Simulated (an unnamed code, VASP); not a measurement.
## Hg: VASP beside the unnamed code

```
Hg
1.0
    -1.83842    1.83842    1.87771
     1.83842   -1.83842    1.87771
     1.83842    1.83842   -1.87771
Hg
1
Direct
  0.50000 0.50000 0.00000
```

Change from the starting cell: volume scaled by 0.94.

Alike in both runs: task single point; functional PBE; k mesh 10 × 10 × 10; occupations fermi-dirac, width 0.05 eV; no spin polarisation.

|  | VASP | unnamed code |
| --- | --- | --- |
| version | VASP 6.6.1 | unnamed code |
| potentials or method | VASP PAW PBE potentials, release 64 (Hg), cutoff 520 eV | all-electron LAPW, scalar-relativistic |

|  | VASP | unnamed code | unnamed code less VASP |
| --- | --- | --- | --- |
| gap on the k mesh at the Fermi level (eV) | none | none | - |
| pressure (GPa) | 3.0 | 2.8 | -0.24 |
| traceless stress, the component that is largest in VASP (GPa) | 0.45 | 0.45 | -0.001 |

A gap of «none» marks a metal or a gap that the smearing closes. The unnamed code ran all-electron here, and VASP with PAW potentials.

Spin-orbit coupling is off throughout.

Time and hardware:

- unnamed code: 14 s of wall time on 1 thread of an Arm Neoverse V1, started by `dft run input.yaml --threads 1 --pin off --max-ram 2560MiB --backend cpu --events-out ev --progress --plain --runs-dir out`.

Each run was timed once on a host shared with other jobs, which can slow it. A run may also have computed things that aren't shown. The unnamed code was a development build.
